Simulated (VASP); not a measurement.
# GaN (zincblende type) (F-43m) in VASP: further runs, part 2 of 2

VASP 6.6.1.

### Step 4. Single point, PBE (10.35 Å³/atom)

This run uses another cell than the first one, of 10.35 Å³/atom.

Input file INCAR:

```
SYSTEM = GaN
ALGO = Normal ; EDIFF = 1E-6
ENCUT = 600 ; GGA = PE
GGA_COMPAT = .False. ; ISIF = 2
ISMEAR = -1 ; LASPH = .True.
LCHARG = .False. ; LREAL = .False.
LWAVE = .False. ; NBANDS = 16
NELM = 120 ; PREC = Accurate
SIGMA = 0.05
```

Input file KPOINTS:

```
k-points
0
Gamma
  17 17 17
  0 0 0
```

Input file POSCAR:

```
GaN
1.0
    0.0000000000      2.1793756955      2.1793756955
    2.1793756955      0.0000000000      2.1793756955
    2.1793756955      2.1793756955      0.0000000000
Ga N
1 1
Direct
    0.0000000000      0.0000000000      0.0000000000
    0.2500000000      0.2500000000      0.2500000000
```

Potentials or basis: VASP PAW PBE potentials, release 64 (Ga_d, N).

On the command line:

```console
cat potpaw_PBE.64/Ga_d/POTCAR potpaw_PBE.64/N/POTCAR > POTCAR
mpirun -np 1 vasp_std > vasp.out
```

OUTCAR:

```text
SYSTEM = GaN
   EDIFF = 1E-6
   ENCUT = 600
   GGA = PE
   ISIF = 2
   ISMEAR = -1
   LASPH = .True.
   LREAL = .False.
   NELM = 120
   PREC = Accurate

 ion  position               nearest neighbor table
   1  0.000  0.000  0.000-   2 1.89   2 1.89   2 1.89   2 1.89
   2  0.250  0.250  0.250-   1 1.89   1 1.89   1 1.89   1 1.89

  LATTYP: Found a face centered cubic cell.
 ALAT       =     4.3587513910

  Lattice vectors:

 A1 = (   0.0000000000,   2.1793756955,   2.1793756955)
 A2 = (   2.1793756955,   0.0000000000,   2.1793756955)
 A3 = (   2.1793756955,   2.1793756955,   0.0000000000)

Analysis of symmetry for initial positions (statically):
=====================================================================
 Subroutine PRICEL returns:
 Original cell was already a primitive cell.

 Routine SETGRP: Setting up the symmetry group for a
 face centered cubic supercell.

 Subroutine GETGRP returns: Found 24 space group operations
 (whereof 24 operations were pure point group operations)
 out of a pool of 48 trial point group operations.

The static configuration has the point symmetry T_d .

Analysis of symmetry for dynamics (positions and initial velocities):
=====================================================================
 Subroutine PRICEL returns:
 Original cell was already a primitive cell.

 Routine SETGRP: Setting up the symmetry group for a
 face centered cubic supercell.

 Subroutine GETGRP returns: Found 24 space group operations
 (whereof 24 operations were pure point group operations)
 out of a pool of 48 trial point group operations.

The dynamic configuration has the point symmetry T_d .

 Subroutine INISYM returns: Found 24 space group operations
 (whereof 24 operations are pure point group operations),
 and found     1 'primitive' translations

----------------------------------------------------------------------------------------

                                     Primitive cell

  volume of cell :      20.7027

  direct lattice vectors                    reciprocal lattice vectors
     0.000000000  2.179375696  2.179375696    -0.229423500  0.229423500  0.229423500
     2.179375696  0.000000000  2.179375696     0.229423500 -0.229423500  0.229423500
     2.179375696  2.179375696  0.000000000     0.229423500  0.229423500 -0.229423500

  length of vectors
     3.082102666  3.082102666  3.082102666     0.397373159  0.397373159  0.397373159

  position of ions in fractional coordinates (direct lattice)
     0.000000000  0.000000000  0.000000000
     0.250000000  0.250000000  0.250000000

  ion indices of the primitive-cell ions
   primitive index   ion index
                 1           1
                 2           2

----------------------------------------------------------------------------------------

 KPOINTS: k-points

Automatic generation of k-mesh.
 Grid dimensions read from file:
 generate k-points for:   17   17   17

 Generating k-lattice:

  Cartesian coordinates                     Fractional coordinates (reciprocal lattice)
    -0.013495500  0.013495500  0.013495500     0.058823529  0.000000000  0.000000000
     0.013495500 -0.013495500  0.013495500     0.000000000  0.058823529  0.000000000
     0.013495500  0.013495500 -0.013495500     0.000000000  0.000000000  0.058823529

  Length of vectors
     0.023374892  0.023374892  0.023374892

  Shift w.r.t. Gamma in fractional coordinates (k-lattice)
     0.000000000  0.000000000  0.000000000

 Subroutine IBZKPT returns following result:
 ===========================================

 Found    165 irreducible k-points:

 Following reciprocal coordinates:
            Coordinates               Weight
  0.000000  0.000000  0.000000      1.000000
  0.058824  0.000000  0.000000      8.000000
  0.117647  0.000000  0.000000      8.000000
  0.176471  0.000000  0.000000      8.000000
  0.235294  0.000000  0.000000      8.000000
  0.294118  0.000000  0.000000      8.000000
[... 16 lines left out ...]
 -0.176471  0.058824  0.000000     24.000000
 -0.117647  0.058824  0.000000     24.000000
 [... further k-points ...]
   k-points           NKPTS =    165   k-points in BZ     NKDIM =    165   number of bands    NBANDS=     16
   number of dos      NEDOS =    301   number of ions     NIONS =      2
   total plane-waves  NPLWV =  21952
   dimension x,y,z NGX =    28 NGY =   28 NGZ =   28
   dimension x,y,z NGXF=    56 NGYF=   56 NGZF=   56
   ions per type =               1   1
   NGX,Y,Z   is equivalent  to a cutoff of  15.10, 15.10, 15.10 a.u.
   NGXF,Y,Z  is equivalent  to a cutoff of  30.21, 30.21, 30.21 a.u.
 SYSTEM =  GaN
   PREC   = accura    normal or accurate (medium, high low for compatibility)
   ISTART =      0    job   : 0-new  1-cont  2-samecut
   ICHARG =      2    charge: 1-file 2-atom 10-const
   ISPIN  =      1    spin polarized calculation?
   LNONCOLLINEAR =      F non collinear calculations
   LSORBIT =      F    spin-orbit coupling
   LASPH  =      T    aspherical Exc in radial PAW
   ENCUT  =  600.0 eV  44.10 Ry    6.64 a.u.   6.16  6.16  6.16*2*pi/ulx,y,z
   NELM   =    120;   NELMIN=  2; NELMDL= -5     # of ELM steps
   EDIFF  = 0.1E-05   stopping-criterion for ELM
   LREAL  =      F    real-space projection
   EDIFFG = 0.1E-04   stopping-criterion for IOM
   NSW    =      0    number of steps for IOM
   IBRION =     -1    ionic relax: 0-MD 1-quasi-New 2-CG
   NFREE  =      0    steps in history (QN), initial steepest desc. (CG)
   ISIF   =      2    stress and relaxation
   ISYM   =      2    0-nonsym 1-usesym 2-fastsym
   POTIM  = 0.5000    time-step for ionic-motion
   TEBEG  =    0.0;   TEEND  =   0.0 temperature during run
   PSTRESS=    0.0 pullay stress
   NELECT =      18.0000    total number of electrons
   NUPDOWN=      -1.0000    fix difference up-down
   EMIN   =  10.00;   EMAX   =-10.00  energy-range for DOS
   EFERMI =   0.00;   METHOD = LEGACY
   ISMEAR =    -1;   SIGMA  =   0.05  broadening in eV -4-tet -1-fermi 0-gaus
   EFERMI_NEDOS =   21; number of points for ismear=-14 and -15
   IALGO  =     38    algorithm
   IMIX   =      4    mixing-type and parameters
     AMIX     =   0.40;   BMIX     =  1.00
     AMIX_MAG =   1.60;   BMIX_MAG =  1.00
  volume/ion in A,a.u.               =      10.35        69.85
  Fermi-wavevector in a.u.,A,eV,Ry     =   1.562513  2.952721 33.217890  2.441446
  Thomas-Fermi vector in A             =   2.665420
   LORBIT       =      0    0 simple, 1 ext, 2 COOP (PROOUT), +10 PAW based schemes
   GGA     = PE    functional components
   LHFCALC =     F    Hartree Fock is set to
   AEXX    =    0.0000 exact exchange contribution
   IVDW    =     0    specifies the selected vdW correction
   LEPSILON=     F    determine dielectric tensor
   LRPA    =     F    only Hartree local field effects (RPA)
 non-spin polarized calculation
  energy-cutoff  :      600.00
  volume of cell :       20.70
 maximum number of plane-waves:       702
 NGX is ok and might be reduce to    28

 number of electron      17.9999998 magnetization

 Free energy of the ion-electron system (eV)
  ---------------------------------------------------
  ext. energy  EPLUGINS =         0.00000000
  ---------------------------------------------------
  free energy    TOTEN  =       -11.92506189 eV

  energy without entropy =      -11.92506189  energy(sigma->0) =      -11.92506189

 E-fermi :   7.3696     XC(G=0): -12.2146

 val. band max:        6.4367880680   @ k =   0.0000   0.0000   0.0000
 cond. band min:       8.8091781625   @ k =   0.0000   0.0000   0.0000
 fundamental gap:      2.3723900945
 Fermi energy:         7.3696115370

 k-point     1 :       0.0000    0.0000    0.0000
  band No.  band energies     occupation
      1     -10.4118      2.00000
      2      -7.1348      2.00000
      3      -7.1348      2.00000
      4      -7.1348      2.00000
      5      -6.6983      2.00000
      6      -6.6983      2.00000
[... 8 lines left out ...]
     15      26.0634      0.00000
     16      26.0634      0.00000

 k-point     2 :       0.0588    0.0000    0.0000
  band No.  band energies     occupation
      1     -10.3650      2.00000
      2      -7.1283      2.00000
      3      -7.1283      2.00000
      4      -7.1246      2.00000
      5      -6.6992      2.00000
      6      -6.6992      2.00000
[... 8 lines left out ...]
     15      25.3220      0.00000
     16      25.3220      0.00000
[... 387 lines left out ...]
      5      -6.7130      2.00000
      6      -6.6827      2.00000
[... 8 lines left out ...]
     15      23.5115      0.00000
     16      25.4193      0.00000

 k-point    24 :      -0.1176    0.0588    0.0000
  band No.  band energies     occupation
      1     -10.1311      2.00000
      2      -7.1012      2.00000
      3      -7.0928      2.00000
      4      -7.0564      2.00000
      5      -6.7106      2.00000
      6      -6.6914      2.00000
[... 8 lines left out ...]
     15      23.8082      0.00000
     16      25.8927      0.00000

 [... further k-points ...]
[... 5 lines left out ...]
  --------------------------------------------------------------------------------------
  -------------------------------------------------------------------------------------
  Total        3.7261247      3.7261247      3.7261247      0.0000000      0.0000000      0.0000000
  in kB      288.3644126    288.3644126    288.3644126      0.0000000      0.0000000      0.0000000
  external PRESSURE =     288.3644126 kB  Pullay stress =       0.0000000 kB

 VOLUME and BASIS-vectors are now :
 -----------------------------------------------------------------------------
  energy-cutoff  :      600.00
  volume of cell :       20.70
      direct lattice vectors                 reciprocal lattice vectors
     0.000000000  2.179375696  2.179375696    -0.229423500  0.229423500  0.229423500
     2.179375696  0.000000000  2.179375696     0.229423500 -0.229423500  0.229423500
     2.179375696  2.179375696  0.000000000     0.229423500  0.229423500 -0.229423500

 POSITION                                       TOTAL-FORCE (eV/Angst)
 -----------------------------------------------------------------------------------
      0.00000      0.00000      0.00000        -0.000000      0.000000     -0.000000
      1.08969      1.08969      1.08969         0.000000     -0.000000      0.000000
 -----------------------------------------------------------------------------------
    total drift:                               -0.000001     -0.000001     -0.000001

  FREE ENERGIE OF THE ION-ELECTRON SYSTEM (eV)
  ---------------------------------------------------
  free  energy   TOTEN  =       -11.9250618911 eV

  energy  without entropy=      -11.9250618910  energy(sigma->0) =      -11.92506189
```

stdout:

```text
POSCAR found type information on POSCAR GaN
 POSCAR found :  2 types and       2 ions
 scaLAPACK will be used
 LDA part: xc-table for (Slater+PW92), standard interpolation
 POSCAR, INCAR and KPOINTS ok, starting setup
 FFT: planning ... GRIDC
 FFT: planning ... GRID_SOFT
 FFT: planning ... GRID
 WAVECAR not read
 entering main loop
```

Run time: 77 s. Hardware: 1 thread of Intel Xeon (Emerald Rapids), shared host; peak memory 0.21 GiB.

Results:

```
Free energy            : -11.9251 eV
Pressure               : 28.8 GPa
Band gap on the k mesh : 2.37 eV
```

Caveat: the cell stands under pressure; an odd mesh through Γ misses points on the zone boundary, where band edges can lie.

### Step 5. The runs side by side

```csv
cell,gap on the mesh (eV),pressure (GPa)
"a = 2.772 Å, angles 60.0°, 2 atoms",3.42,198.1
"a = 3.151 Å, angles 60.0°, 2 atoms",1.95,12.1
"a = 3.082 Å, angles 60.0°, 2 atoms",2.37,28.8
```

Alike in all rows: task single point; level PBE; potentials or basis VASP PAW PBE potentials, release 64 (Ga_d, N); no spin polarisation; k mesh 17 × 17 × 17; cutoff (eV) 600; smearing fermi-dirac 0.05 eV.

Caveats: the cell stands under pressure; an odd mesh through Γ misses points on the zone boundary, where band edges can lie.

Total energies depend on the potentials used, so only differences within one code and one set of settings carry meaning.
